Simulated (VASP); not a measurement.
# Al (P-1) in VASP: a series of runs

Al is run at these levels: PBEsol; tasks: single point.

Everything below comes from runs of VASP 6.6.1. Logs are shortened: lines on timing, memory, paths and dates and some standing lists are left out, and cuts for length are marked.

## 1. The cell of the first run

The typed cell holds 4 atoms: a = 2.782 Å, b = 2.782 Å, c = 9.188 Å, α = 83.04°, β = 87.69°, γ = 109.47°.

## 2. Single point, PBEsol

INCAR

```
PREC     = Accurate       # precision mode
ENCUT    = 500            # plane-wave cutoff, eV
EDIFF    = 1E-6           # SCF threshold, eV
ISMEAR   = 0              # smearing method
SIGMA    = 0.15           # smearing width, eV
LREAL    = False          # projectors in reciprocal space
LASPH    = True           # aspherical terms in the spheres
NELM     = 120            # most SCF steps
ALGO     = Normal         # electronic algorithm
ISIF     = 2              # what is computed and relaxed
LWAVE    = False          # write WAVECAR
LCHARG   = False          # write CHGCAR
GGA      = PS             # functional
NBANDS   = 14             # bands
GGA_COMPAT= False
```

KPOINTS

```
Automatic mesh
0
Gamma
  16 16 5
```

POSCAR

```
Al
1.0
   -1.6063180831      1.6063180831     -1.6063180831
   -1.6063180831     -1.6063180831      1.6063180831
   -1.2850544665      6.1040087160      6.7465359492
Al
4
Direct
   -0.2625000000     -0.4375000000      0.8750000000
    0.4625000000      0.4375000000      0.1250000000
   -0.1125000000     -0.1875000000      0.3750000000
    0.3125000000      0.1875000000      0.6250000000
```

Potentials or basis: VASP PAW PBE potentials, release 64 (Al).

Run with:

```sh
cat potpaw_PBE.64/Al/POTCAR > POTCAR
mpirun -np 1 vasp_std > vasp.out
```

OUTCAR:

```text
PREC = Accurate
   ENCUT = 500
   EDIFF = 1E-6
   ISMEAR = 0
   LREAL = False
   LASPH = True
   NELM = 120
   ISIF = 2
   GGA = PS

 ion  position               nearest neighbor table
   1  0.737  0.562  0.875-   2 2.34   4 2.78   4 2.78   2 3.18   4 3.21   4 3.21
   2  0.462  0.438  0.125-   1 2.34   3 2.78   3 2.78   1 3.18   3 3.21   3 3.21
   3  0.888  0.812  0.375-   2 2.78   4 2.78   4 2.78   2 2.78   2 3.21   4 3.21   4 3.21   2 3.21

   4  0.312  0.188  0.625-   3 2.78   1 2.78   3 2.78   1 2.78   1 3.21   3 3.21   3 3.21   1 3.21

  LATTYP: Found a triclinic cell.
 ALAT       =     3.2126361662
 B/A-ratio  =     0.8660254038
 C/A-ratio  =     2.8600699293
 COS(alpha) =     0.0403731575
 COS(beta)  =     0.1398567203
 COS(gamma) =     0.5773502692

  Lattice vectors:

 A1 = (   3.2126361662,   0.0000000000,   0.0000000000)
 A2 = (   1.6063180831,  -1.6063180831,   1.6063180831)
 A3 = (   1.2850544665,  -6.1040087160,  -6.7465359492)

Analysis of symmetry for initial positions (statically):
=====================================================================
 Subroutine PRICEL returns:
 Original cell was already a primitive cell.

 Routine SETGRP: Setting up the symmetry group for a
 triclinic supercell.

 Subroutine GETGRP returns: Found  2 space group operations
 (whereof  1 operations were pure point group operations)
 out of a pool of  2 trial point group operations.

The static configuration has the point symmetry C_1 .
 The point group associated with its full space group is S_2 .

Analysis of symmetry for dynamics (positions and initial velocities):
=====================================================================
 Subroutine PRICEL returns:
 Original cell was already a primitive cell.

 Routine SETGRP: Setting up the symmetry group for a
 triclinic supercell.

 Subroutine GETGRP returns: Found  2 space group operations
 (whereof  1 operations were pure point group operations)
 out of a pool of  2 trial point group operations.

The dynamic configuration has the point symmetry C_1 .
 The point group associated with its full space group is S_2 .

 Subroutine INISYM returns: Found  2 space group operations
 (whereof  1 operations are pure point group operations),
 and found     1 'primitive' translations

----------------------------------------------------------------------------------------

                                     Primitive cell

  volume of cell :      66.3154

  direct lattice vectors                    reciprocal lattice vectors
[... 104 lines left out ...]
   EMIN   =  10.00;   EMAX   =-10.00  energy-range for DOS
   EFERMI =   0.00;   METHOD = LEGACY
   ISMEAR =     0;   SIGMA  =   0.15  broadening in eV -4-tet -1-fermi 0-gaus
   EFERMI_NEDOS =   21; number of points for ismear=-14 and -15
   IALGO  =     38    algorithm
   IMIX   =      4    mixing-type and parameters
     AMIX     =   0.40;   BMIX     =  1.00
     AMIX_MAG =   1.60;   BMIX_MAG =  1.00
  volume/ion in A,a.u.               =      16.58       111.88
  Fermi-wavevector in a.u.,A,eV,Ry     =   0.925970  1.749830 11.665920  0.857421
  Thomas-Fermi vector in A             =   2.051882
   LORBIT       =      0    0 simple, 1 ext, 2 COOP (PROOUT), +10 PAW based schemes
   GGA     = PS    functional components
   LHFCALC =     F    Hartree Fock is set to
   AEXX    =    0.0000 exact exchange contribution
   IVDW    =     0    specifies the selected vdW correction
   LEPSILON=     F    determine dielectric tensor
   LRPA    =     F    only Hartree local field effects (RPA)
 non-spin polarized calculation
 Gauss-broadening in eV      SIGMA  =   0.15
  energy-cutoff  :      500.00
  volume of cell :       66.32
 maximum number of plane-waves:      1709
   NGX = 11   NGY = 11   NGZ = 33

 number of electron      12.0000000 magnetization

 Free energy of the ion-electron system (eV)
  ---------------------------------------------------
  ext. energy  EPLUGINS =         0.00000000
  ---------------------------------------------------
  free energy    TOTEN  =       -15.57057624 eV

  energy without entropy =      -15.55199549  energy(sigma->0) =      -15.56128586

 E-fermi :   7.8340     XC(G=0): -10.2298

 val. band max:        7.8320335918   @ k =   0.4375   0.3750   0.2000
 cond. band min:       7.8354963380   @ k =  -0.4375  -0.3750   0.4000
 fundamental gap:      0.0034627462
 Fermi energy:         7.8340457121

 k-point     1 :       0.0000    0.0000    0.0000
  band No.  band energies     occupation
      1      -3.2112      2.00000
      2      -1.4416      2.00000
      3      -1.4182      2.00000
      4       3.5258      2.00000
      5       4.0504      2.00000
      6      11.8744      0.00000
      7      12.1920      0.00000
      8      16.2747      0.00000
      9      16.3529      0.00000
     10      16.6799      0.00000
     11      16.7082      0.00000
     12      18.0359      0.00000
     13      18.0920      0.00000
     14      18.6803      0.00000
[... 377 lines left out ...]
      1      -2.9036      2.00000
      2      -1.1505      2.00000
      3      -1.1020      2.00000
      4       3.8058      2.00000
      5       4.3537      2.00000
      6      12.0300      0.00000
      7      12.4326      0.00000
      8      13.3157      0.00000
      9      13.9365      0.00000
     10      15.7544      0.00000
     11      17.2671      0.00000
     12      17.3516      0.00000
     13      17.5445      0.00000
     14      18.3720      0.00000

 [... further k-points ...]

------------------------ aborting loop because EDIFF is reached ----------------------------------------

  FORCE on cell =-STRESS in cart. coord.  units (eV):
  Direction    XX          YY          ZZ          XY          YZ          ZX
  --------------------------------------------------------------------------------------
  -------------------------------------------------------------------------------------
  Total       -0.2012412      1.0412562      3.4765785      0.4848931      1.6555725      0.6104581
  in kB       -4.8619769     25.1566925     83.9939477     11.7149914     39.9985410     14.7486354
  external PRESSURE =      34.7628878 kB  Pullay stress =       0.0000000 kB

 VOLUME and BASIS-vectors are now :
 -----------------------------------------------------------------------------
  energy-cutoff  :      500.00
  volume of cell :       66.32
      direct lattice vectors                 reciprocal lattice vectors
    -1.606318083  1.606318083 -1.606318083    -0.311270853  0.132290113 -0.178980741
    -1.606318083 -1.606318083  1.606318083    -0.311270853 -0.194544283  0.116726570
    -1.285054467  6.104008716  6.746535949     0.000000000  0.077817713  0.077817713

 POSITION                                       TOTAL-FORCE (eV/Angst)
 -----------------------------------------------------------------------------------
     -3.21264      5.62211      5.62211        -0.347538     -0.950246     -1.769099
     -1.60632      0.80316      0.80316         0.347538      0.950246      1.769099
     -3.21264      2.40948      2.40948        -0.012898     -0.049927     -0.052038
     -1.60632      4.01580      4.01580         0.012898      0.049927      0.052038
 -----------------------------------------------------------------------------------
    total drift:                                0.000000     -0.000000      0.000000

  FREE ENERGIE OF THE ION-ELECTRON SYSTEM (eV)
  ---------------------------------------------------
  free  energy   TOTEN  =       -15.5705762353 eV

  energy  without entropy=      -15.5519954879  energy(sigma->0) =      -15.56128586
```

stdout:

```text
POSCAR found type information on POSCAR Al
 POSCAR found :  1 types and       4 ions
 scaLAPACK will be used
 -----------------------------------------------------------------------------
|                                                                             |
|                                                                             |
|     You enforced a specific xc type in the INCAR file but a different       |
|     I HOPE YOU KNOW WHAT YOU ARE DOING!                                     |
|                                                                             |
 -----------------------------------------------------------------------------

 LDA part: xc-table for (Slater+PW92), standard interpolation
 POSCAR, INCAR and KPOINTS ok, starting setup
 FFT: planning ... GRIDC
 FFT: planning ... GRID_SOFT
 FFT: planning ... GRID
 WAVECAR not read
 entering main loop
```

Run time: 7.7 min. Hardware: 1 thread of Oxide Virtual Turin-like, shared host; peak memory 0.45 GiB.

Results:

| Item | Value |
| --- | --- |
| Free energy | -15.5706 eV |
| Pressure | 3.5 GPa |
| Largest force | 2.038 eV/Å |
| Band gap on the k mesh | zero (bands 6 and 7 overlap by 6.52 eV) |

Forces in eV/Å, atoms in the order of the input:
```
Al  -0.348 -0.950 -1.769
Al   0.348  0.950  1.769
Al  -0.013 -0.050 -0.052
Al   0.013  0.050  0.052
```

Stress tensor (GPa, compression positive):
```
-0.49  1.17  1.47
 1.17  2.52  4.00
 1.47  4.00  8.40
```

Caveat: the stress differs along the axes, from -0 to 8 GPa; the PAW data sets were made with another functional, which shifts forces and pressure a little.

## 3. Single point, PBEsol

INCAR

```
SYSTEM = Al
PREC     = Accurate       ! precision mode
ENCUT    = 500            ! plane-wave cutoff, eV
EDIFF    = 1E-6           ! SCF threshold, eV
ISMEAR   = 0              ! smearing method
SIGMA    = 0.15           ! smearing width, eV
LREAL    = .FALSE.        ! projectors in reciprocal space
LASPH    = .TRUE.         ! aspherical terms in the spheres
NELM     = 120            ! most SCF steps
ALGO     = Normal         ! electronic algorithm
ISIF     = 2              ! what is computed and relaxed
LWAVE    = .FALSE.        ! write WAVECAR
LCHARG   = .TRUE.         ! write CHGCAR
GGA      = PS             ! functional
LELF     = .TRUE.         ! ELF
LVHAR    = .TRUE.       
NBANDS   = 14             ! bands
GGA_COMPAT= .FALSE.
```

KPOINTS

```
Automatic mesh
0
G
  16 16 5
  0 0 0
```

POSCAR

```
Al
1.0
   -1.6063180831      1.6063180831     -1.6063180831
   -1.6063180831     -1.6063180831      1.6063180831
   -0.1606318083      6.2646405243      6.5859041409
Al
4
Direct
    0.0000000000     -0.0875000000      0.8750000000
    0.5000000000      0.4875000000      0.1250000000
    0.0000000000     -0.0375000000      0.3750000000
    0.5000000000      0.4375000000      0.6250000000
```

Potentials or basis: VASP PAW PBE potentials, release 64 (Al).

Run with:

```sh
cat potpaw_PBE.64/Al/POTCAR > POTCAR
mpirun -np 1 vasp_std > vasp.out
```

Wall time 6.4 min (1 thread of Oxide Virtual Turin-like, shared host); peak memory 0.45 GiB.

Results (log left out):

- Free energy: -15.9778 eV
- Pressure: 0.1 GPa
- Largest force: 0.177 eV/Å
- Band gap on the k mesh: zero (bands 6 and 7 overlap by 6.52 eV)

Forces on the atoms (eV/Å):
```
Al  -0.154  0.026 -0.084
Al   0.154 -0.026  0.084
Al  -0.008 -0.012  0.007
Al   0.008  0.012 -0.007
```

Stress tensor (GPa, compression positive):
```
-0.08  0.53  0.43
 0.53 -0.01  0.07
 0.43  0.07  0.52
```

Levels at points of the mesh, in eV from the Fermi level:
```csv
k point,band 2,band 3,band 4,band 5,band 6,band 7,band 8,band 9,band 10,band 11
"(0.00, 0.00, 0.00)",-9.30,-9.30,-4.29,-3.84,4.28,4.29,8.15,8.27,9.48,9.49
"(0.50, 0.00, 0.00)",-5.80,-4.29,-4.29,-3.84,-3.84,0.68,0.71,1.34,1.35,7.53
"(0.00, 0.50, 0.00)",-5.76,-4.40,-4.18,-4.06,-3.61,0.47,0.65,1.46,1.54,7.51
"(0.50, 0.50, 0.00)",-3.84,-2.70,-2.65,-2.09,-2.03,1.53,1.88,2.24,2.84,3.07
```

Caveat: the PAW data sets were made with another functional, which shifts forces and pressure a little.
